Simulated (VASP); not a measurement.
# Ge (Im-3m) in VASP: single point with LDA

Aim: the single point of Ge with LDA.

Everything below comes from runs of VASP 6.6.1. Logs are shortened: lines on timing, memory, paths and dates and some standing lists are left out, and cuts for length are marked.

**1. The cell of the first run**

Symmetry: Im-3m, No. 229, cubic system. Conventional cell: a = 3.296 Å, b = 3.296 Å, c = 3.296 Å, α = 90.00°, β = 90.00°, γ = 90.00°. Within 3.8 Å of Ge (site symmetry m-3m) lie 14 Ge at 2.85 to 3.30 Å.

This isn't the form of Ge at room conditions, which is diamond.

**2. Single point, LDA**

Contents of INCAR:

```
SYSTEM = Ge
ALGO = Normal
EDIFF = 1E-6
ENCUT = 500
GGA_COMPAT = .False.
ISIF = 2
ISMEAR = -1
LASPH = .True.
LCHARG = .False.
LREAL = .False.
LWAVE = .False.
NBANDS = 13
NELM = 120
PREC = Accurate
SIGMA = 0.08
```

Contents of KPOINTS:

```
k-points
0
Gamma
  18 18 18
  0 0 0
```

Contents of POSCAR:

```
Ge
1.0
   -1.6481142813      1.6481142813      1.6481142813
    1.6481142813     -1.6481142813      1.6481142813
    1.6481142813      1.6481142813     -1.6481142813
Ge
1
Direct
    0.0000000000      0.0000000000      0.0000000000
```

Potentials or basis: VASP PAW LDA potentials, release 64 (Ge_d).

Launch:

```bash
$ cat potpaw_LDA.64/Ge_d/POTCAR > POTCAR
$ mpirun -np 1 vasp_std > vasp.out
```

OUTCAR:

```text
SYSTEM = Ge
   EDIFF = 1E-6
   ENCUT = 500
   ISIF = 2
   ISMEAR = -1
   LASPH = .True.
   LREAL = .False.
   NELM = 120
   PREC = Accurate

 ion  position               nearest neighbor table
   1  0.000  0.000  0.000-

  LATTYP: Found a body centered cubic cell.
 ALAT       =     3.2962285626

  Lattice vectors:

 A1 = (  -1.6481142813,   1.6481142813,   1.6481142813)
 A2 = (   1.6481142813,  -1.6481142813,   1.6481142813)
 A3 = (   1.6481142813,   1.6481142813,  -1.6481142813)

Analysis of symmetry for initial positions (statically):
=====================================================================
 Subroutine PRICEL returns:
 Original cell was already a primitive cell.

 Routine SETGRP: Setting up the symmetry group for a
 body centered cubic supercell.

 Subroutine GETGRP returns: Found 48 space group operations
 (whereof 48 operations were pure point group operations)
 out of a pool of 48 trial point group operations.

The static configuration has the point symmetry O_h .

Analysis of symmetry for dynamics (positions and initial velocities):
=====================================================================
 Subroutine PRICEL returns:
 Original cell was already a primitive cell.

 Routine SETGRP: Setting up the symmetry group for a
 body centered cubic supercell.

 Subroutine GETGRP returns: Found 48 space group operations
 (whereof 48 operations were pure point group operations)
 out of a pool of 48 trial point group operations.

The dynamic configuration has the point symmetry O_h .

 Subroutine INISYM returns: Found 48 space group operations
 (whereof 48 operations are pure point group operations),
 and found     1 'primitive' translations

----------------------------------------------------------------------------------------

                                     Primitive cell

  volume of cell :      17.9070

  direct lattice vectors                    reciprocal lattice vectors
    -1.648114281  1.648114281  1.648114281     0.000000000  0.303377020  0.303377020
     1.648114281 -1.648114281  1.648114281     0.303377020  0.000000000  0.303377020
     1.648114281  1.648114281 -1.648114281     0.303377020  0.303377020  0.000000000

  length of vectors
     2.854617672  2.854617672  2.854617672     0.429039897  0.429039897  0.429039897

  position of ions in fractional coordinates (direct lattice)
     0.000000000  0.000000000  0.000000000

  ion indices of the primitive-cell ions
   primitive index   ion index
                 1           1

----------------------------------------------------------------------------------------

 KPOINTS: k-points

Automatic generation of k-mesh.
 Grid dimensions read from file:
 generate k-points for:   18   18   18

 Generating k-lattice:

  Cartesian coordinates                     Fractional coordinates (reciprocal lattice)
     0.000000000  0.016854279  0.016854279     0.055555556  0.000000000  0.000000000
     0.016854279  0.000000000  0.016854279     0.000000000  0.055555556  0.000000000
     0.016854279  0.016854279  0.000000000     0.000000000  0.000000000  0.055555556

  Length of vectors
     0.023835550  0.023835550  0.023835550

  Shift w.r.t. Gamma in fractional coordinates (k-lattice)
     0.000000000  0.000000000  0.000000000

 Subroutine IBZKPT returns following result:
 ===========================================

 Found    195 irreducible k-points:

 Following reciprocal coordinates:
            Coordinates               Weight
  0.000000  0.000000  0.000000      1.000000
  0.055556  0.000000  0.000000     12.000000
  0.111111  0.000000  0.000000     12.000000
  0.166667  0.000000  0.000000     12.000000
  0.222222  0.000000  0.000000     12.000000
  0.277778  0.000000  0.000000     12.000000
[... 16 lines left out ...]
  0.333333  0.111111  0.000000     48.000000
  0.388889  0.111111 -0.000000     48.000000
 [... further k-points ...]
   k-points           NKPTS =    195   k-points in BZ     NKDIM =    195   number of bands    NBANDS=     13
   number of dos      NEDOS =    301   number of ions     NIONS =      1
   total plane-waves  NPLWV =  13824
   dimension x,y,z NGX =    24 NGY =   24 NGZ =   24
   dimension x,y,z NGXF=    48 NGYF=   48 NGZF=   48
   ions per type =               1
   NGX,Y,Z   is equivalent  to a cutoff of  13.98, 13.98, 13.98 a.u.
   NGXF,Y,Z  is equivalent  to a cutoff of  27.95, 27.95, 27.95 a.u.
 SYSTEM =  Ge
   PREC   = accura    normal or accurate (medium, high low for compatibility)
   ISTART =      0    job   : 0-new  1-cont  2-samecut
   ICHARG =      2    charge: 1-file 2-atom 10-const
   ISPIN  =      1    spin polarized calculation?
   LNONCOLLINEAR =      F non collinear calculations
   LSORBIT =      F    spin-orbit coupling
   LASPH  =      T    aspherical Exc in radial PAW
   ENCUT  =  500.0 eV  36.75 Ry    6.06 a.u.   5.20  5.20  5.20*2*pi/ulx,y,z
   NELM   =    120;   NELMIN=  2; NELMDL= -5     # of ELM steps
   EDIFF  = 0.1E-05   stopping-criterion for ELM
   LREAL  =      F    real-space projection
   EDIFFG = 0.1E-04   stopping-criterion for IOM
   NSW    =      0    number of steps for IOM
   IBRION =     -1    ionic relax: 0-MD 1-quasi-New 2-CG
   NFREE  =      0    steps in history (QN), initial steepest desc. (CG)
   ISIF   =      2    stress and relaxation
   ISYM   =      2    0-nonsym 1-usesym 2-fastsym
   POTIM  = 0.5000    time-step for ionic-motion
   TEBEG  =    0.0;   TEEND  =   0.0 temperature during run
   PSTRESS=    0.0 pullay stress
   NELECT =      14.0000    total number of electrons
   NUPDOWN=      -1.0000    fix difference up-down
   EMIN   =  10.00;   EMAX   =-10.00  energy-range for DOS
   EFERMI =   0.00;   METHOD = LEGACY
   ISMEAR =    -1;   SIGMA  =   0.08  broadening in eV -4-tet -1-fermi 0-gaus
   EFERMI_NEDOS =   21; number of points for ismear=-14 and -15
   IALGO  =     38    algorithm
   IMIX   =      4    mixing-type and parameters
     AMIX     =   0.40;   BMIX     =  1.00
     AMIX_MAG =   1.60;   BMIX_MAG =  1.00
  volume/ion in A,a.u.               =      17.91       120.84
  Fermi-wavevector in a.u.,A,eV,Ry     =   1.508146  2.849984 30.946530  2.274506
  Thomas-Fermi vector in A             =   2.618639
   LORBIT       =      0    0 simple, 1 ext, 2 COOP (PROOUT), +10 PAW based schemes
   GGA     = CA    functional components
   LHFCALC =     F    Hartree Fock is set to
   AEXX    =    0.0000 exact exchange contribution
   IVDW    =     0    specifies the selected vdW correction
   LEPSILON=     F    determine dielectric tensor
   LRPA    =     F    only Hartree local field effects (RPA)
 non-spin polarized calculation
  energy-cutoff  :      500.00
  volume of cell :       17.91
 maximum number of plane-waves:       468
 NGX is ok and might be reduce to    24

 number of electron      14.0000006 magnetization

 Free energy of the ion-electron system (eV)
  ---------------------------------------------------
  ext. energy  EPLUGINS =         0.00000000
  ---------------------------------------------------
  free energy    TOTEN  =        -4.88529292 eV

  energy without entropy =       -4.87250811  energy(sigma->0) =       -4.87890052

 E-fermi :   7.0788     XC(G=0): -11.8459

 val. band max:        7.0460276567   @ k =  -0.3333   0.3333   0.2222
 cond. band min:       7.0803216926   @ k =  -0.2778   0.3333   0.0556
 fundamental gap:      0.0342940359
 Fermi energy:         7.0787770057

 k-point     1 :       0.0000    0.0000    0.0000
  band No.  band energies     occupation
      1     -17.7695      2.00000
      2     -17.7695      2.00000
      3     -17.7695      2.00000
      4     -17.6687      2.00000
      5     -17.6687      2.00000
      6      -6.5225      2.00000
      7      16.6412      0.00000
      8      16.6412      0.00000
      9      16.6412      0.00000
     10      22.4991      0.00000
     11      22.4991      0.00000
     12      22.4991      0.00000
     13      24.4541      0.00000

 k-point     2 :       0.0556    0.0000    0.0000
  band No.  band energies     occupation
      1     -17.7705      2.00000
      2     -17.7680      2.00000
      3     -17.7647      2.00000
      4     -17.6699      2.00000
      5     -17.6688      2.00000
      6      -6.4377      2.00000
      7      15.9542      0.00000
      8      16.3032      0.00000
      9      16.5526      0.00000
     10      21.8231      0.00000
     11      21.9087      0.00000
     12      22.9928      0.00000
     13      23.6947      0.00000

 k-point     3 :       0.1111    0.0000    0.0000
  band No.  band energies     occupation
      1     -17.7736      2.00000
      2     -17.7642      2.00000
      3     -17.7509      2.00000
      4     -17.6731      2.00000
      5     -17.6691      2.00000
      6      -6.1832      2.00000
      7      14.2871      0.00000
      8      15.5243      0.00000
      9      16.2960      0.00000
     10      20.7244      0.00000
     11      20.7744      0.00000
     12      23.2318      0.00000
     13      23.9381      0.00000
[... 305 lines left out ...]
 k-point    23 :       0.3333    0.1111    0.0000
  band No.  band energies     occupation
      1     -17.7937      2.00000
      2     -17.7542      2.00000
      3     -17.6801      2.00000
      4     -17.6740      2.00000
      5     -17.6321      2.00000
      6      -2.1666      2.00000
      7       4.2640      2.00000
      8      10.1585      0.00000
      9      13.1819      0.00000
     10      18.0021      0.00000
     11      20.1835      0.00000
     12      24.0845      0.00000
     13      28.9426      0.00000

 k-point    24 :       0.3889    0.1111   -0.0000
  band No.  band energies     occupation
      1     -17.7964      2.00000
      2     -17.7560      2.00000
      3     -17.6769      2.00000
      4     -17.6746      2.00000
      5     -17.6207      2.00000
      6      -1.0247      2.00000
      7       2.6550      2.00000
      8       9.8828      0.00000
      9      12.9679      0.00000
     10      17.7875      0.00000
     11      20.0665      0.00000
     12      25.0599      0.00000
     13      27.8963      0.00000

 [... further k-points ...]

------------------------ aborting loop because EDIFF is reached ----------------------------------------

  FORCE on cell =-STRESS in cart. coord.  units (eV):
  Direction    XX          YY          ZZ          XY          YZ          ZX
  --------------------------------------------------------------------------------------
  -------------------------------------------------------------------------------------
  Total        0.0120684      0.0120684      0.0120684      0.0000000     -0.0000000     -0.0000000
  in kB        1.0797902      1.0797902      1.0797902      0.0000000     -0.0000000     -0.0000000
  external PRESSURE =       1.0797902 kB  Pullay stress =       0.0000000 kB

 VOLUME and BASIS-vectors are now :
 -----------------------------------------------------------------------------
  energy-cutoff  :      500.00
  volume of cell :       17.91
      direct lattice vectors                 reciprocal lattice vectors
    -1.648114281  1.648114281  1.648114281     0.000000000  0.303377020  0.303377020
     1.648114281 -1.648114281  1.648114281     0.303377020  0.000000000  0.303377020
     1.648114281  1.648114281 -1.648114281     0.303377020  0.303377020  0.000000000

 POSITION                                       TOTAL-FORCE (eV/Angst)
 -----------------------------------------------------------------------------------
      0.00000      0.00000      0.00000        -0.000000      0.000000     -0.000000
 -----------------------------------------------------------------------------------
    total drift:                               -0.000000      0.000000      0.000000

  FREE ENERGIE OF THE ION-ELECTRON SYSTEM (eV)
  ---------------------------------------------------
  free  energy   TOTEN  =        -4.8852929209 eV

  energy  without entropy=       -4.8725081092  energy(sigma->0) =       -4.87890052
```

Run time: 29 s. Hardware: 1 thread of AMD EPYC (Zen 3), shared host; peak memory 0.12 GiB.

What came out:

| Property | Result |
| --- | --- |
| Free energy | -4.8853 eV |
| Pressure | 0.1 GPa |
| Band gap on the k mesh | zero (bands 7 and 8 overlap by 12.76 eV) |

Levels at points of the mesh, in eV from the Fermi level:
```csv
k point,band 3,band 4,band 5,band 6,band 7,band 8,band 9,band 10,band 11,band 12
"(0.00, 0.00, 0.00)",-24.85,-24.75,-24.75,-13.60,9.56,9.56,9.56,15.42,15.42,15.42
"(0.50, 0.00, 0.00)",-24.75,-24.75,-24.69,-7.58,-5.59,4.53,6.95,9.89,9.97,20.00
"(0.50, 0.50, 0.50)",-24.70,-24.70,-24.70,-2.39,-0.52,-0.52,-0.52,4.45,4.45,27.03
```

The gap in the log of VASP goes by the Fermi energy; the results here count the filled bands.